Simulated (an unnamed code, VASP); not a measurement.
Si: VASP beside the unnamed code

```
Si
1.0
    -3.80169    0.00000    0.00000
    -1.90084   -3.29236    0.00000
    -0.47521   -0.27436   12.57739
Si
8
Direct
  0.25779 0.25779 0.90652
  0.29946 0.29946 0.40652
  0.65362 0.65362 0.15652
  0.61196 0.61196 0.65652
  0.32554 0.32554 0.09348
  0.28388 0.28388 0.59348
  0.63804 0.63804 0.34348
  0.59638 0.59638 0.84348
```

Alike in both runs: task single point; functional LDA; k mesh 10 × 10 × 3; occupations gaussian, width 0.03 eV; no spin polarisation.

|  | VASP | unnamed code |
| --- | --- | --- |
| version | VASP 6.6.1 | unnamed code |
| potentials or method | VASP PAW LDA potentials, release 64 (Si) | scalar-relativistic, plane waves, PAW |
| plane-wave cutoff (eV) | 520 | 420 |
| valence electrons in the cell | 32 | 32 |

|  | VASP | unnamed code | unnamed code less VASP |
| --- | --- | --- | --- |
| gap on the k mesh at the Fermi level (eV) | 0.27 | 0.27 | +0.003 |
| least direct gap on the mesh (eV) | 1.06 | 1.05 | -0.007 |
| pressure (GPa) | -0.3 | -0.3 | -0.06 |
| traceless stress, the component that is largest in VASP (GPa) | 1.67 | 1.67 | -0.003 |
| rms of the force components (eV/Å) | 0.184 | 0.184 | +0.0002 |

The unnamed code warns that its potentials were made for another functional, while VASP's fit it. LDA's correlation is that of Perdew and Zunger in VASP and of Perdew and Wang (1992) in the unnamed code. Atom by atom the forces differ by 0.000 eV/Å (rms over components).

Run times:

|  | VASP | unnamed code |
| --- | --- | --- |
| wall time | not given | 29 s |
| run on | 1 core | 2 threads |
| processor | Intel Xeon 6975P-C (Granite Rapids) | Arm Neoverse N1 |
| launch command | `mpirun -np 1 vasp_std > vasp.out` | `dft run input.yaml --threads 2 --pin off --max-ram 4096MiB --backend cpu --events-out ev --progress --plain --runs-dir out` |

Each run was timed once on a shared host, so it is rough. A run may also have computed things that aren't shown. The unnamed code was a development build. These times show the scale of the cost.
